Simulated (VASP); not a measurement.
**GaN: single point with HSE06**

GaN:

```
Ga N
1.0
     0.06532    2.24681    2.24681
     2.24681    0.06532    2.24681
     2.24681    2.24681    0.06532
Ga N
1 1
Direct
  0.00236 0.00236 0.00236
  0.24764 0.24764 0.24764
```

This cell differs from its parent crystal: epitaxial 111 strain -3.0%.

```json
{"Program": "VASP 6.6.1", "Task": "single point", "Functional": "HSE06", "Potentials or basis": "VASP PAW PBE potentials, release 64 (Ga_d, N)", "Cutoff": "520 eV", "k mesh": "6 × 6 × 6", "Occupations": "gaussian, width 0.01 eV", "Spin": "no spin polarisation"}
```

- Pressure: 10.2 GPa
- Largest force: 0.011 eV/Å
- Band gap on the k mesh: 3.20 eV

Forces on the atoms (eV/Å):
```
Ga  -0.006 -0.006 -0.006
N    0.006  0.006  0.006
```

Stress tensor (GPa, compression positive):
```
10.18 -5.23 -5.23
-5.23 10.18 -5.23
-5.23 -5.23 10.18
```

Levels at points of the mesh, in eV from the valence-band top:
| k point | band 5 | band 6 | band 7 | band 8 | band 9 | band 10 | band 11 | band 12 | band 13 | band 14 |
| --- | --- | --- | --- | --- | --- | --- | --- | --- | --- | --- |
| (0.00, 0.00, 0.00) | -15.34 | -15.34 | -0.33 | 0.00 | 0.00 | 3.20 | 11.53 | 12.56 | 12.56 | 19.82 |
| (0.50, 0.00, 0.00) | -15.28 | -13.65 | -7.96 | -1.41 | -1.16 | 6.21 | 10.57 | 11.91 | 12.06 | 17.70 |
| (0.50, 0.50, 0.00) | -15.25 | -13.17 | -6.91 | -3.43 | -2.98 | 4.32 | 8.43 | 13.85 | 16.51 | 16.63 |
| (0.50, 0.50, 0.50) | -15.29 | -13.92 | -8.22 | -1.00 | -1.00 | 6.83 | 10.44 | 12.63 | 12.63 | 18.01 |

It took 98 min on 1 thread of Intel Xeon 8259CL (shared host), peak memory 0.26 GiB.

Caveat: the cell differs from its parent crystal (epitaxial 111 strain -3.0%); the cell stands under pressure; the structure was generated, so it needn't be the stable form of GaN; the PAW data sets were made with another functional, which shifts forces and pressure a little.
